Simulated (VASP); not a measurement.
Wanted: the native input for a VASP 6.6.1 run.

| Property | Result |
| --- | --- |
| Task | single point |
| Functional | PBE |
| Potentials or basis | VASP PAW PBE potentials, release 64 (Be, Cd, S) |
| Cutoff | 520 eV |
| k mesh | 6 × 8 × 6 |
| Occupations | gaussian, width 0.02 eV |
| Spin | no spin polarisation |
| Dipole correction | no |
| Further INCAR settings | ALGO = Normal; EDIFF = 1e-07; NBANDS = 28 |

The structure of BeCdS4 lies in POSCAR:

```
BeCdS4
1.0
    4.8422500330      0.0000000000     -0.0025950645
    0.0000000000      3.7933599994      0.0000000000
   -0.0105154118      0.0000000000      5.9307056378
Be Cd S
1 1 4
Direct
    0.0000000000      0.0000000000      0.0000000000
    0.5000000000      0.5000000000      0.5000000000
    0.6997073459      0.5000000000      0.0774684364
    0.3002926541      0.5000000000      0.9225315636
    0.1457041678      0.0000000000      0.3703664576
    0.8542958322      0.0000000000      0.6296335424
```

The cell was generated, and may not be a known phase.

The input as run:

INCAR

```
SYSTEM = BeCdS4
ALGO = Normal
EDIFF = 1E-7
ENCUT = 520
GGA = PE
ISIF = 2
ISMEAR = 0
LASPH = .True.
LCHARG = .False.
LREAL = .False.
LWAVE = .False.
NBANDS = 28
NELM = 100
PREC = Accurate
SIGMA = 0.02
```

KPOINTS

```
k-points
0
Gamma
  6 8 6
  0 0 0
```

Potentials or basis: VASP PAW PBE potentials, release 64 (Be, Cd, S).

Launch:

```bash
$ cat potpaw_PBE.64/Be/POTCAR potpaw_PBE.64/Cd/POTCAR potpaw_PBE.64/S/POTCAR > POTCAR
$ mpirun -np 1 vasp_std > vasp.out
```

Results of the run:

The pressure is -0.1 GPa and the largest force is 0.115 eV/Å. The band gap on the k mesh is 0.67 eV (least direct gap 0.95 eV).

It took 11 min on 1 thread of AMD EPYC 7R13, with other jobs on the host, peak memory 0.36 GiB.
